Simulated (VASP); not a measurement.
Wanted: the native input for a VASP 6.6.1 run.

```yaml
Task: single point
Functional: PBE
Potentials_or_basis: VASP PAW PBE potentials, release 64 (Mg, C)
Cutoff: 520 eV
k_mesh: 9 × 9 × 1
Occupations: gaussian, width 0.1 eV
Spin: no spin polarisation
Dipole_correction: yes
Further_INCAR_settings: ALGO = Normal; EDIFF = 1e-06; NBANDS = 16; NELMDL = -8
```

The structure of Mg5C lies in POSCAR:

```
Mg5C
1.0
    3.2100692854      0.0000000000      0.0000000000
   -1.6050346427      2.7800015490      0.0000000000
    0.0000000000      0.0000000000     25.8140888362
Mg C
5 1
Direct
    0.6666666666      0.3333333333      0.1549541425
    0.3333333333      0.6666666667      0.2544717546
    0.6666666666      0.3333333333      0.3540573764
    0.3333333333      0.6666666667      0.4536480533
    0.6666666666      0.3333333333      0.5545068403
    0.8333333333      0.6666666667      0.6273793394
```

These files were run (other wordings do the same):

INCAR

```
SYSTEM = Mg5C
ALGO = Normal
DIPOL = 0.5 0.5 0.400
EDIFF = 1E-6
ENCUT = 520
GGA = PE
GGA_COMPAT = .False.
IDIPOL = 3
ISIF = 2
ISMEAR = 0
LASPH = .True.
LCHARG = .False.
LDIPOL = .True.
LREAL = .False.
LWAVE = .False.
NBANDS = 16
NELM = 120
NELMDL = -8
PREC = Accurate
SIGMA = 0.1
```

KPOINTS

```
k-points
0
Gamma
  9 9 1
  0 0 0
```

Potentials or basis: VASP PAW PBE potentials, release 64 (Mg, C).

Run with:

```console
$ cat potpaw_PBE.64/Mg/POTCAR potpaw_PBE.64/C/POTCAR > POTCAR
$ mpirun -np 1 vasp_std > vasp.out
```

Results of the run:

* Largest force: 0.928 eV/Å
* Band gap on the k mesh: zero (bands 7 and 8 overlap by 0.13 eV)

It took 110 s on 1 thread of Intel Xeon 8481C, with other jobs on the host, peak memory 0.33 GiB.
